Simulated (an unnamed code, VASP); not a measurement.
**One calculation of Al2B3N5, two programs**

```
Al B N
1.0
     2.31916   -7.08044   -0.12864
     2.31916    7.08044   -0.12864
    -1.74634    0.00000    3.41174
Al B N
2 3 5
Cartesian
  0.0816 -2.7686 3.3514
  0.0816 2.7686 3.3514
  2.4201 1.2358 3.1713
  0.0592 0.0000 3.3136
  2.4201 -1.2358 3.1713
  -0.7589 1.1973 3.3629
  1.5847 0.0000 3.2175
  -0.7589 -1.1973 3.3629
  1.8468 -2.5924 3.1561
  1.8468 2.5924 3.1561
```

Alike in both runs: functional PBE; k mesh 4 × 4 × 6; occupations gaussian, width 0.1 eV; no spin polarisation.

The unnamed code relaxed the structure, and its values are those at the end. VASP's run is a single point on that final structure, the one shown.

|  | VASP | unnamed code |
| --- | --- | --- |
| version | VASP 6.6.1 | unnamed code |
| potentials or method | VASP PAW PBE potentials, release 64 (Al, B, N) | scalar-relativistic, plane waves, PAW |
| plane-wave cutoff (eV) | 520 | 420 |
| valence electrons in the cell | 40 | 40 |

VASP gave:

* gap on the k mesh at the Fermi level (eV): 2.66
* least direct gap on the mesh (eV): 3.26
* pressure (GPa): -0.1
* rms of the force components (eV/Å): 0.018

Estimate the unnamed code's values.

gap on the k mesh at the Fermi level (eV): 2.65; least direct gap on the mesh (eV): 3.25; pressure (GPa): -0.1; rms of the force components (eV/Å): 0.016.

Time and hardware:

- unnamed code: 54 s of wall time on 1 thread of an AMD EPYC 9R45 (Zen 5), started by `dft run input.yaml --threads 1 --pin off --max-ram 2560MiB --backend cpu --events-out ev --progress --plain --runs-dir out`.

Each time is that of a single run on a shared host, so it is rough. The unnamed code's time covers its whole relaxation, of 11 steps. The unnamed code was a development build. These times show the scale of the cost.
